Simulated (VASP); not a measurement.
The system is Hf3As4.

```xyz
7
Lattice="6.1603 0.0000 0.0000 0.0000 6.1603 0.0000 0.0000 0.0000 6.1603" Properties=species:S:1:pos:R:3 pbc="T T T"
Hf    0.0000    0.0000    3.0802
Hf    0.0000    3.0802    0.0000
Hf    3.0802    0.0000    0.0000
As    1.5401    1.5401    1.5401
As    1.5401    4.6202    4.6202
As    4.6202    1.5401    4.6202
As    4.6202    4.6202    1.5401
```

This cell differs from its parent crystal: atoms taken out.

```yaml
Program: VASP 6.6.1
Task: relaxation of cell and atoms
Functional: PBE
Potentials_or_basis: VASP PAW PBE potentials, release 64 (Hf_pv, As)
Cutoff: 600 eV
k_mesh: 4 × 4 × 4
Occupations: gaussian, width 0.1 eV
Spin: no spin polarisation
```

At the start: pressure -5.1 GPa; volume 33.40 Å³/atom.

Question: Where does the relaxation end?

Answer: Over 9 steps the energy falls by 64.0 meV/atom and the volume is 28.93 Å³/atom (-13.4 %); space group P-43m (No. 215, to 0.1 Å) before and after.

Step by step:
| step | energy change (eV) | largest force (eV/Å) | pressure (GPa) | volume (Å³) |
| --- | --- | --- | --- | --- |
| 1 | 0.0000 | 0.3251 | -5.06 | 233.78 |
| 2 | -0.1224 | 0.8368 | 5.16 | 199.89 |
| 3 | -0.3458 | 0.2665 | -0.12 | 214.01 |
| 4 | -0.3457 | 0.2803 | -0.01 | 213.63 |
| 5 | -0.3588 | 0.2660 | 0.00 | 212.78 |
| 6 | -0.3936 | 0.2168 | -0.01 | 210.23 |
| 7 | -0.4394 | 0.0903 | -0.06 | 205.21 |
| 8 | -0.4009 | 0.2893 | -0.28 | 195.39 |
| 9 | -0.4482 | 0.0136 | -0.07 | 202.52 |

Final structure:
```
CELL_PARAMETERS angstrom
5.87253 0.00000 0.00000
0.00000 5.87253 0.00000
0.00000 0.00000 5.87253
ATOMIC_POSITIONS crystal
Hf 0.00000 0.00000 0.50000
Hf 0.00000 0.50000 0.00000
Hf 0.50000 0.00000 0.00000
As 0.26445 0.26445 0.26445
As 0.26445 0.73555 0.73555
As 0.73555 0.26445 0.73555
As 0.73555 0.73555 0.26445
```

Caveat: the cell differs from its parent crystal (atoms taken out).

Timing: the PBE cell relaxation behind this (7 atoms in its input) took 6.1 min of wall time on one MPI rank of AMD EPYC 9R45 (Zen 5). The command was `mpirun -np 1 vasp_std > vasp.out`. The host was shared with other jobs.
